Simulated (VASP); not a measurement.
Here is a VASP 6.6.1 calculation.

The input INCAR:

```
SYSTEM = EuH6N3
PREC     = Accurate       ! precision mode
ENCUT    = 640            ! plane-wave cutoff, eV
EDIFF    = 1E-6           ! SCF threshold, eV
ISMEAR   = 0              ! smearing method
SIGMA    = 0.01           ! smearing width, eV
LREAL    = .FALSE.        ! projectors in reciprocal space
LASPH    = .TRUE.         ! aspherical terms in the spheres
NELM     = 300            ! most SCF steps
ALGO     = All            ! electronic algorithm
ISIF     = 2              ! what is computed and relaxed
LWAVE    = .FALSE.        ! write WAVECAR
LCHARG   = .FALSE.        ! write CHGCAR
ISPIN    = 2              ! spin polarisation
MAGMOM   = 6 0 0 0 0 0 0 0 0 0 ! initial moments
LORBIT   = 11             ! projections on sites
LMAXMIX  = 6              ! l up to which the mixer works
LDAU     = .TRUE.         ! DFT+U
LDAUTYPE = 2            
LDAUL    = 3 -1 -1        ! shell
LDAUU    = 5 0 0          ! U, eV
LDAUJ    = 0 0 0        
LDAUPRINT= 1            
GGA      = PE             ! functional
NBANDS   = 34             ! bands
GGA_COMPAT= .FALSE.      
NELMDL   = -8           
ISEARCH  = 1
```

The input KPOINTS:

```
Automatic mesh
0
G
  1 1 1
  0 0 0
```

Contents of POSCAR:

```
EuH6N3
1.0
   13.9700000000      0.0000000000      0.0000000000
    0.0000000000     14.7000000000      0.0000000000
    0.0000000000      0.0000000000      9.6400000000
Eu N H
1 3 6
Direct
    0.4738468100      0.4996619000      0.5086244800
    0.6330164600      0.5004326500      0.5024232400
    0.3949205400      0.6305959200      0.5260394200
    0.3946385100      0.3696006800      0.4804263500
    0.6776249100      0.5554795900      0.5095404600
    0.6776356500      0.4457285700      0.4907956400
    0.4245118100      0.6941122400      0.5330529000
    0.3225347200      0.6412761900      0.5264149400
    0.3221188300      0.3600204100      0.4767188800
    0.4232619900      0.3061224500      0.4668049800
```

Potentials or basis: VASP PAW PBE potentials, release 64 (Eu, N, H).

Launch:

```console
$ cat potpaw_PBE.64/Eu/POTCAR potpaw_PBE.64/N/POTCAR potpaw_PBE.64/H/POTCAR > POTCAR
$ mpirun -np 4 vasp_gam > vasp.out
```

Q: Predict the net moment.

A: 6.00 μB per cell.

Q: Predict the largest force.

A: 0.154 eV/Å.

Q: What does it give for the site moments?

A: Eu +6.07; N -0.06; H -0.00 μB.

Forces in eV/Å, atoms in the order of the input:
```
Eu  -0.008  0.001 -0.057
N    0.126 -0.011  0.087
N   -0.055  0.079  0.090
N   -0.053 -0.113  0.076
H   -0.028  0.018 -0.031
H   -0.024 -0.013 -0.038
H    0.024  0.010 -0.029
H   -0.003 -0.027 -0.036
H   -0.007  0.039 -0.030
H    0.029  0.016 -0.031
```

 The state reached can hang on the start; a lower one may exist.

Cost: the PBE+U single point behind this (10 atoms in its input) needed 7.1 min on 4 MPI ranks of Intel Xeon Platinum 8375C (Ice Lake). The host was shared, so the time is rough.
